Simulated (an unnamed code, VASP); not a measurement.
ZnO: VASP beside the unnamed code

INCAR

```
PREC = Accurate
ENCUT = 520
EDIFF = 1E-6
ISMEAR = 0
SIGMA = 0.05
LREAL = F
LASPH = T
NELM = 100
ALGO = Normal
ISIF = 2
LWAVE = F
LCHARG = F
NBANDS = 26
```

The input KPOINTS:

```
regular mesh
0
Gamma
  12 12 6
```

Contents of POSCAR:

```
ZnO
1.0
    3.1457972038      0.0000000000      0.0000000000
   -1.5728986019      2.7243402936      0.0000000000
    0.0000000000      0.0000000000      5.2896579982
Zn O
2 2
Direct
    0.3333333333      0.6666666667      0.0018514197
    0.6666666667      0.3333333333      0.5018514197
    0.3333333333      0.6666666667      0.3350338920
    0.6666666667      0.3333333333      0.8350338920
```

Input for the unnamed code:

```yaml
crystal:
  lattice:
    - [3.1457972038, 0.0, 0.0]
    - [-1.5728986019, 2.7243402936, 0.0]
    - [0.0, 0.0, 5.2896579982]
  atoms:
    - { symbol: Zn, position: [0.3333333333, 0.6666666667, 0.0018514197] }
    - { symbol: Zn, position: [0.6666666667, 0.3333333333, 0.5018514197] }
    - { symbol: O, position: [0.3333333333, 0.6666666667, 0.335033892] }
    - { symbol: O, position: [0.6666666667, 0.3333333333, 0.835033892] }
basis:
  ecutwfc: 520.0
kpoints:
  mp_grid: { grid: [12, 12, 6] }
hamiltonian:
  xc: lda
  pseudopotentials: { kind: paw, paw: { folder: soft_1 } }
scf:
  occupations: { method: gaussian, width: 0.05 }
output:
  forces: true
  stress: true
  eigenvalues: true
  write_density: true
  write_potential: true
  elf: true
  volumetric_format: npy
```

Alike in both runs: task single point; functional LDA; k mesh 12 × 12 × 6; occupations gaussian, width 0.05 eV; no spin polarisation.

|  | VASP | unnamed code |
| --- | --- | --- |
| version | VASP 6.6.1 | unnamed code |
| potentials or method | VASP PAW LDA potentials, release 64 (Zn, O), cutoff 520 eV | scalar-relativistic, plane waves, PAW |
| valence electrons in the cell | 36 | 36 |

```csv
,VASP,unnamed code,unnamed code less VASP
gap on the k mesh at the Fermi level (eV),0.96,0.95,-0.010
least direct gap on the mesh (eV),0.96,0.95,-0.010
pressure (GPa),4.3,3.0,-1.29
"traceless stress, the component that is largest in VASP (GPa)",17.96,16.66,-1.303
rms of the force components (eV/Å),1.546,1.472,-0.0746
```

LDA's correlation is that of Perdew and Zunger in VASP and of Perdew and Wang (1992) in the unnamed code. Atom by atom the forces differ by 0.075 eV/Å (rms over components).

Run times:

|  | VASP | unnamed code |
| --- | --- | --- |
| wall time | not given | 28 s |
| run on | 1 core | 1 thread |
| processor | AMD EPYC 9R14 (Zen 4) | Arm Neoverse N1 |
| launch command | `mpirun -np 1 vasp_std > vasp.out` | `dft run input.yaml --threads 1 --pin off --max-ram 2048MiB --backend cpu --events-out ev --progress --plain --runs-dir out` |

Each run was timed once on a host shared with other jobs, which can slow it. A run may also have computed things that aren't shown. The unnamed code was a development build.
